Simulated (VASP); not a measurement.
A run of VASP 6.6.1 is set up as follows.

File INCAR:

```
PREC     = Accurate       # precision mode
ENCUT    = 600            # plane-wave cutoff, eV
EDIFF    = 1E-6           # SCF threshold, eV
ISMEAR   = 0              # smearing method
SIGMA    = 0.2            # smearing width, eV
LREAL    = False          # projectors in reciprocal space
LASPH    = True           # aspherical terms in the spheres
NELM     = 60             # most SCF steps
ALGO     = Normal         # electronic algorithm
ISIF     = 3              # what is computed and relaxed
LWAVE    = False          # write WAVECAR
LCHARG   = False          # write CHGCAR
GGA      = PE             # functional
IBRION   = 2              # ionic algorithm
NSW      = 36             # ionic steps
EDIFFG   = -0.08          # ionic threshold
```

KPOINTS

```
regular mesh
0
Gamma
  4 4 3
```

Contents of POSCAR:

```
Na2Ta2AlSi
1.0
    4.0950373500      0.0000000000      0.0000000000
    0.0000000000      4.0950373500      0.0000000000
    0.0000000000      0.0000000000      6.5612560500
Na Ta Al Si
2 2 1 1
Direct
    0.5000000000      0.0000000000      0.9946200300
    0.0000000000      0.5000000000      0.9946200300
    0.5000000000      0.5000000000      0.8287479900
    0.0000000000      0.0000000000      0.1643839900
    0.5000000000      0.5000000000      0.3203240000
    0.0000000000      0.0000000000      0.6973040100
```

Potentials or basis: VASP PAW PBE potentials, release 64 (Na_pv, Ta_pv, Al, Si).

The run is started by

```bash
$ cat potpaw_PBE.64/Na_pv/POTCAR potpaw_PBE.64/Ta_pv/POTCAR potpaw_PBE.64/Al/POTCAR potpaw_PBE.64/Si/POTCAR > POTCAR
$ mpirun -np 1 vasp_std > vasp.out
```

Estimate the band gap on the k mesh.

zero (an odd number of electrons rules out a gap without spin polarisation).

What does it give for the space group after relaxing (to 0.1 Å)?

P4mm (No. 99).

Estimate the relaxed volume.

18.51 Å³/atom.

What does it give for the relaxed cell?

a = 3.646 Å, b = 3.646 Å, c = 8.355 Å, α = 90.00°, β = 90.00°, γ = 90.00°.

Final structure:
```
CELL_PARAMETERS angstrom
3.64613 0.00000 0.00000
0.00000 3.64613 0.00000
0.00000 0.00000 8.35530
ATOMIC_POSITIONS crystal
Na 0.50000 0.00000 0.99074
Na 0.00000 0.50000 0.99074
Ta 0.50000 0.50000 0.60742
Ta 0.00000 0.00000 0.40981
Al 0.50000 0.50000 0.28552
Si 0.00000 0.00000 0.71576
```

Caveat: the k points lie up to 0.43 Å⁻¹ apart in the final cell, too coarse for converged energies and pressures of a metal; a cell axis changed by over 15 % at a fixed basis, so the end point is rough; spin-orbit coupling is left out, which moves the levels of the heavy elements.

The PBE cell relaxation behind this (6 atoms in its input) took 9.1 min on one MPI rank of Intel Xeon 6975P-C (Granite Rapids). The host was shared with other jobs.
